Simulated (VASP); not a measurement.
# SiS2 (I-42d) in VASP: further runs, part 2 of 2

VASP 6.6.1.

## (5) Single point, PBEsol (21.05 Å³/atom)

This run uses another cell than the first one, of 21.05 Å³/atom.

INCAR

```
SYSTEM = SiS2
ALGO = Normal ; EDIFF = 1E-6
ENCUT = 500 ; GGA = PS
GGA_COMPAT = .FALSE. ; ISIF = 2
ISMEAR = 0 ; LASPH = .TRUE.
LCHARG = .FALSE. ; LREAL = .FALSE.
LWAVE = .FALSE. ; NBANDS = 25
NELM = 120 ; PREC = Accurate
SIGMA = 0.02
```

KPOINTS

```
k-points
0
G
  6 6 6
  0 0 0
```

POSCAR

```
SiS2
1.0
   -2.7153318982      2.7153318982      4.2824410941
    2.7153318982     -2.7153318982      4.2824410941
    2.7153318982      2.7153318982     -4.2824410941
Si S
2 4
Direct
    0.0000000000      0.0000000000      0.0000000000
    0.7500000000      0.2500000000      0.5000000000
    0.3750000000      0.3561211691      0.4811211691
    0.6438788309      0.1250000000      0.0188788309
    0.8750000000      0.8938788309      0.5188788309
    0.1061211691      0.6250000000      0.9811211691
```

Potentials or basis: VASP PAW PBE potentials, release 64 (Si, S).

Launch:

```console
cat potpaw_PBE.64/Si/POTCAR potpaw_PBE.64/S/POTCAR > POTCAR
mpirun -np 1 vasp_std > vasp.out
```

OUTCAR:

```text
SYSTEM = SiS2
   EDIFF = 1E-6
   ENCUT = 500
   GGA = PS
   ISIF = 2
   ISMEAR = 0
   LASPH = .TRUE.
   LREAL = .FALSE.
   NELM = 120
   PREC = Accurate

 ion  position               nearest neighbor table
   1  0.000  0.000  0.000-   3 2.14   6 2.14   5 2.14   4 2.14
   2  0.750  0.250  0.500-   3 2.14   6 2.14   5 2.14   4 2.14
   3  0.375  0.356  0.481-   1 2.14   2 2.14
   4  0.644  0.125  0.019-   1 2.14   2 2.14
   5  0.875  0.894  0.519-   1 2.14   2 2.14
   6  0.106  0.625  0.981-   1 2.14   2 2.14

  LATTYP: Found a body centered tetragonal cell.
 ALAT       =     5.4306637964
 C/A-ratio  =     1.5771335714

  Lattice vectors:

 A1 = (  -2.7153318982,   2.7153318982,   4.2824410941)
 A2 = (   2.7153318982,  -2.7153318982,   4.2824410941)
 A3 = (   2.7153318982,   2.7153318982,  -4.2824410941)

Analysis of symmetry for initial positions (statically):
=====================================================================
 Subroutine PRICEL returns:
 Original cell was already a primitive cell.

 Routine SETGRP: Setting up the symmetry group for a
 body centered tetragonal supercell.

 Subroutine GETGRP returns: Found  8 space group operations
 (whereof  4 operations were pure point group operations)
 out of a pool of 16 trial point group operations.

The static configuration has the point symmetry S_4 .
 The point group associated with its full space group is D_2d.

Analysis of symmetry for dynamics (positions and initial velocities):
=====================================================================
 Subroutine PRICEL returns:
 Original cell was already a primitive cell.

 Routine SETGRP: Setting up the symmetry group for a
 body centered tetragonal supercell.

 Subroutine GETGRP returns: Found  8 space group operations
 (whereof  4 operations were pure point group operations)
[... 131 lines left out ...]
     AMIX_MAG =   1.60;   BMIX_MAG =  1.00
  volume/ion in A,a.u.               =      21.05       142.05
  Fermi-wavevector in a.u.,A,eV,Ry     =   1.035919  1.957603 14.600792  1.073128
  Thomas-Fermi vector in A             =   2.170285
   LORBIT       =      0    0 simple, 1 ext, 2 COOP (PROOUT), +10 PAW based schemes
   GGA     = PS    functional components
   LHFCALC =     F    Hartree Fock is set to
   AEXX    =    0.0000 exact exchange contribution
   IVDW    =     0    specifies the selected vdW correction
   LEPSILON=     F    determine dielectric tensor
   LRPA    =     F    only Hartree local field effects (RPA)
 non-spin polarized calculation
 Gauss-broadening in eV      SIGMA  =   0.02
  energy-cutoff  :      500.00
  volume of cell :      126.30
 maximum number of plane-waves:      3243
 NGX is ok and might be reduce to    42
   NGX = 21   NGY = 21   NGZ = 21

 number of electron      32.0000000 magnetization

 Free energy of the ion-electron system (eV)
  ---------------------------------------------------
  ext. energy  EPLUGINS =         0.00000000
  ---------------------------------------------------
  free energy    TOTEN  =       -32.94699430 eV

  energy without entropy =      -32.94699430  energy(sigma->0) =      -32.94699430

 E-fermi :   3.4452     XC(G=0):  -9.3155

 val. band max:        3.3053898395   @ k =  -0.3333   0.3333   0.3333
 cond. band min:       6.0728585220   @ k =   0.0000   0.0000   0.0000
 fundamental gap:      2.7674686825
 Fermi energy:         3.4452437623

 k-point     1 :       0.0000    0.0000    0.0000
  band No.  band energies     occupation
      1     -11.0828      2.00000
      2      -8.5976      2.00000
      3      -8.5976      2.00000
      4      -8.0348      2.00000
      5      -5.0169      2.00000
      6      -1.6685      2.00000
[... 661 lines left out ...]
     24      10.6686      0.00000
     25      11.1147      0.00000

 [... further k-points ...]

------------------------ aborting loop because EDIFF is reached ----------------------------------------

  FORCE on cell =-STRESS in cart. coord.  units (eV):
  Direction    XX          YY          ZZ          XY          YZ          ZX
  --------------------------------------------------------------------------------------
  -------------------------------------------------------------------------------------
  Total        0.5719808      0.5719808      0.7211880      0.0000000     -0.0000000      0.0000000
  in kB        7.2559584      7.2559584      9.1487517      0.0000000     -0.0000000      0.0000000
  external PRESSURE =       7.8868895 kB  Pullay stress =       0.0000000 kB

 VOLUME and BASIS-vectors are now :
 -----------------------------------------------------------------------------
  energy-cutoff  :      500.00
  volume of cell :      126.30
      direct lattice vectors                 reciprocal lattice vectors
    -2.715331898  2.715331898  4.282441094     0.000000000  0.184139552  0.116755838
     2.715331898 -2.715331898  4.282441094     0.184139552  0.000000000  0.116755838
     2.715331898  2.715331898 -4.282441094     0.184139552  0.184139552  0.000000000

 POSITION                                       TOTAL-FORCE (eV/Angst)
 -----------------------------------------------------------------------------------
      0.00000      0.00000      0.00000        -0.000000     -0.000000     -0.000000
      0.00000      2.71533      2.14122        -0.000000     -0.000000      0.000000
      1.25514      1.35767      1.07061        -0.013059      0.000000     -0.000000
     -1.35767      1.46019      3.21183        -0.000000      0.013059      0.000000
      1.46019      1.35767      5.35305         0.013059     -0.000000      0.000000
      4.07300      1.25514     -1.07061         0.000000     -0.013059     -0.000000
 -----------------------------------------------------------------------------------
    total drift:                               -0.000000     -0.000000     -0.000000

  FREE ENERGIE OF THE ION-ELECTRON SYSTEM (eV)
  ---------------------------------------------------
  free  energy   TOTEN  =       -32.9469942990 eV

  energy  without entropy=      -32.9469942990  energy(sigma->0) =      -32.94699430
```

OSZICAR:

```text
N       E                     dE             d eps       ncg     rms          rms(c)
DAV:   1     0.137092226310E+03    0.13709E+03   -0.12928E+04  1500   0.104E+03
DAV:   2    -0.227375890838E+02   -0.15983E+03   -0.14910E+03  1985   0.185E+02
DAV:   3    -0.335119701025E+02   -0.10774E+02   -0.10679E+02  1982   0.509E+01
DAV:   4    -0.336947245689E+02   -0.18275E+00   -0.18257E+00  1863   0.808E+00
DAV:   5    -0.336993424119E+02   -0.46178E-02   -0.46160E-02  1997   0.125E+00    0.172E+01
DAV:   6    -0.330623377776E+02    0.63700E+00   -0.83837E-01  1739   0.386E+00    0.107E+01
DAV:   7    -0.329547986076E+02    0.10754E+00   -0.50144E-01  1788   0.307E+00    0.220E+00
DAV:   8    -0.329471880310E+02    0.76106E-02   -0.63864E-02  1813   0.119E+00    0.856E-01
DAV:   9    -0.329470601527E+02    0.12788E-03   -0.31864E-03  1966   0.316E-01    0.312E-01
DAV:  10    -0.329469660253E+02    0.94127E-04   -0.79413E-04  1789   0.135E-01    0.215E-01
DAV:  11    -0.329469908820E+02   -0.24857E-04   -0.87423E-05  1932   0.567E-02    0.279E-02
DAV:  12    -0.329469940683E+02   -0.31863E-05   -0.57300E-06  1919   0.139E-02    0.176E-02
DAV:  13    -0.329469942990E+02   -0.23068E-06   -0.11596E-06  1310   0.576E-03
   1 F= -.32946994E+02 E0= -.32946994E+02  d E =-.121344E-24
```

stdout:

```text
POSCAR found type information on POSCAR SiS
 POSCAR found :  2 types and       6 ions
 scaLAPACK will be used
 -----------------------------------------------------------------------------
|                                                                             |
|                                                                             |
|     You enforced a specific xc type in the INCAR file but a different       |
|     I HOPE YOU KNOW WHAT YOU ARE DOING!                                     |
|                                                                             |
 -----------------------------------------------------------------------------

 LDA part: xc-table for (Slater+PW92), standard interpolation
 POSCAR, INCAR and KPOINTS ok, starting setup
 FFT: planning ... GRIDC
 FFT: planning ... GRID_SOFT
 FFT: planning ... GRID
 WAVECAR not read
 entering main loop
```

Wall time 3.3 min (1 thread of AMD EPYC 7R13, shared host); peak memory 0.25 GiB.

What came out:

```
Free energy            : -32.9470 eV
Pressure               : 0.8 GPa
Largest force          : 0.013 eV/Å
Band gap on the k mesh : 2.77 eV (least direct gap 2.84 eV)
```

Forces in eV/Å, atoms in the order of the input:
```
Si   0.000  0.000  0.000
Si   0.000  0.000  0.000
S   -0.013  0.000  0.000
S    0.000  0.013  0.000
S    0.013  0.000  0.000
S    0.000 -0.013  0.000
```

Levels at points of the mesh, in eV from the valence-band top:
```tsv
k point	band 12	band 13	band 14	band 15	band 16	band 17	band 18	band 19	band 20	band 21
(0.00, 0.00, 0.00)	-1.67	-1.67	-0.46	-0.46	-0.07	2.77	3.83	4.18	5.70	5.70
(0.50, 0.00, 0.00)	-2.37	-1.10	-1.09	-0.35	-0.33	3.71	4.48	4.52	4.89	6.01
(0.50, 0.50, 0.00)	-1.96	-0.87	-0.87	-0.19	-0.19	3.69	3.69	4.35	4.35	5.31
(0.50, 0.50, 0.50)	-2.05	-1.89	-1.89	-0.30	-0.30	3.28	3.28	3.34	3.34	5.89
```

Caveat: the PAW data sets were made with another functional, which shifts forces and pressure a little. A k mesh can miss the band edges.

## (6) Single point, PBEsol

This run uses another cell than the first one, of 21.34 Å³/atom.

INCAR

```
SYSTEM = SiS2
  PREC = Accurate
  ENCUT = 500
  EDIFF = 1E-6
  ISMEAR = 0
  SIGMA = 0.02
  LREAL = .FALSE.
  LASPH = .TRUE.
  NELM = 120
  ALGO = Normal
  ISIF = 2
  LWAVE = .FALSE.
  LCHARG = .TRUE.
  GGA = PS
  LELF = .TRUE.
  LVHAR = .TRUE.
  NBANDS = 25
  GGA_COMPAT = .FALSE.
```

KPOINTS

```
Automatic mesh
0
G
  6 6 6
  0 0 0
```

POSCAR

```
SiS2
1.0
   -2.7100000000      2.7100000000      4.3590000000
    2.7100000000     -2.7100000000      4.3590000000
    2.7100000000      2.7100000000     -4.3590000000
Si S
2 4
Direct
    0.0000000000      0.0000000000      0.0000000000
    0.7500000000      0.2500000000      0.5000000000
    0.3750000000      0.3549667097      0.4799667097
    0.6450332903      0.1250000000      0.0200332903
    0.8750000000      0.8950332903      0.5200332903
    0.1049667097      0.6250000000      0.9799667097
```

Potentials or basis: VASP PAW PBE potentials, release 64 (Si, S).

Launch:

```console
cat potpaw_PBE.64/Si/POTCAR potpaw_PBE.64/S/POTCAR > POTCAR
mpirun -np 1 vasp_std > vasp.out
```

Wall time 2.8 min (1 thread of AMD EPYC 7R13, shared host); peak memory 0.25 GiB.

It converged, with:

```
Free energy            : -32.9535 eV
Pressure               : 0.2 GPa
Largest force          : 0.012 eV/Å
Band gap on the k mesh : 2.81 eV (least direct gap 2.91 eV)
```

Forces in eV/Å, atoms in the order of the input:
```
Si   0.000  0.000  0.000
Si   0.000  0.000  0.000
S   -0.012  0.000  0.000
S    0.000  0.012  0.000
S    0.012  0.000  0.000
S    0.000 -0.012  0.000
```

Stress tensor (GPa, compression positive):
```
0.31 0.00 0.00
0.00 0.31 0.00
0.00 0.00 0.12
```

Levels at points of the mesh, in eV from the valence-band top:
```
           k point  band 12  band 13  band 14  band 15  band 16  band 17  band 18  band 19  band 20  band 21
(0.00, 0.00, 0.00)    -1.59    -1.59    -0.45    -0.45    -0.11     2.81     3.95     4.11     5.59     5.59
(0.50, 0.00, 0.00)    -2.36    -1.09    -1.07    -0.34    -0.33     3.70     4.45     4.45     4.90     6.03
(0.50, 0.50, 0.00)    -1.91    -0.84    -0.84    -0.19    -0.19     3.67     3.67     4.47     4.47     5.28
(0.50, 0.50, 0.50)    -2.01    -1.89    -1.89    -0.29    -0.29     3.27     3.27     3.31     3.31     5.83
```

Caveat: the PAW data sets were made with another functional, which shifts forces and pressure a little.

## (7) Overview

```csv
cell,gap on the mesh (eV),pressure (GPa),largest force (eV/Å)
"a = 5.710 Å, angles 127.2, 127.2, 78.0°, 6 atoms, atomic positions A",2.21,4.1,0.01
"a = 5.716 Å, angles 125.8, 125.8, 80.2°, 6 atoms, atomic positions B",2.38,2.8,0.01
"a = 5.734 Å, angles 124.7, 124.7, 82.0°, 6 atoms, atomic positions C",2.57,1.7,0.01
"a = 5.752 Å, angles 123.7, 123.7, 83.8°, 6 atoms, atomic positions D",2.77,0.8,0.01
"a = 5.804 Å, angles 124.3, 124.3, 82.6°, 6 atoms, atomic positions D",2.81,0.2,0.01
```

Alike in all rows: task single point; level PBEsol; potentials or basis VASP PAW PBE potentials, release 64 (Si, S); no spin polarisation; k mesh 6 × 6 × 6; cutoff (eV) 500; smearing gaussian 0.02 eV.

Caveats: the PAW data sets were made with another functional, which shifts forces and pressure a little; the cell stands under pressure (at least some runs).

Absolute energies hang on the potentials; compare differences alone.
